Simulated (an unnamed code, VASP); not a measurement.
One calculation of CdCoC4N4, two programs

```
Cd Co C N
1.0
     6.12011    0.00000    0.00000
     0.00000    6.12011    0.00000
     0.00000    0.00000    6.12011
Cd Co C N
1 1 4 4
Direct
  0.00000 0.00000 0.00000
  0.50000 0.50000 0.50000
  0.20914 0.20914 0.20914
  0.20914 0.79086 0.79086
  0.79086 0.20914 0.79086
  0.79086 0.79086 0.20914
  0.31915 0.31915 0.31915
  0.31915 0.68085 0.68085
  0.68085 0.31915 0.68085
  0.68085 0.68085 0.31915
```

Alike in both runs: functional PBE; k mesh 4 × 4 × 4; occupations gaussian, width 0.1 eV; collinear spin.

The unnamed code relaxed the structure, and its values are those at the end. VASP's run is a single point on that final structure, the one shown.

|  | VASP | unnamed code |
| --- | --- | --- |
| version | VASP 6.6.1 | unnamed code |
| potentials or method | VASP PAW PBE potentials, release 64 (Cd, Co, C, N) | scalar-relativistic, plane waves, PAW |
| plane-wave cutoff (eV) | 520 | 420 |
| valence electrons in the cell | 57 | 73 |

The unnamed code gave:

| Property | Result |
| --- | --- |
| gap on the k mesh at the Fermi level (eV) | 1.49 |
| least direct gap on the mesh (eV) | 1.55 |
| pressure (GPa) | 0.3 |
| rms of the force components (eV/Å) | 0.018 |
| net moment per atom (μB) | 0.30 |
| size of the moment on the site where the two differ most (μB) | 2.28 |

Q: Estimate VASP's values.

A: gap on the k mesh at the Fermi level (eV): 1.50; least direct gap on the mesh (eV): 1.55; pressure (GPa): 0.8; rms of the force components (eV/Å): 0.174; net moment per atom (μB): 0.30; size of the moment on the site where the two differ most (μB): 2.48.

Site moments also hang on the region over which each program counts them. One of these differences is far larger than is usual between the two programs; its cause wasn't traced. VASP's potentials hold 57 valence electrons a cell and the unnamed code's 73, so a difference there can come from the potentials and not from the codes.

Noted on VASP's run: the standard files for N, O and F lose accuracy on very short bonds.

Run times:

|  | unnamed code | VASP |
| --- | --- | --- |
| wall time | 49 s | not given |
| run on | 1 thread | 1 core |
| processor | Intel Xeon 6975P-C (Granite Rapids) | Intel Xeon Platinum 8259CL (Skylake/Cascade Lake) |
| launch command | `dft run input.yaml --threads 1 --pin off --max-ram 2560MiB --backend cpu --events-out ev --progress --plain --runs-dir out` | `mpirun -np 1 vasp_std > vasp.out` |

Each time is that of a single run on a host shared with other jobs, which can slow it. The unnamed code's time covers its whole relaxation, of 5 steps. The unnamed code was a development build. These times show the scale of the cost.
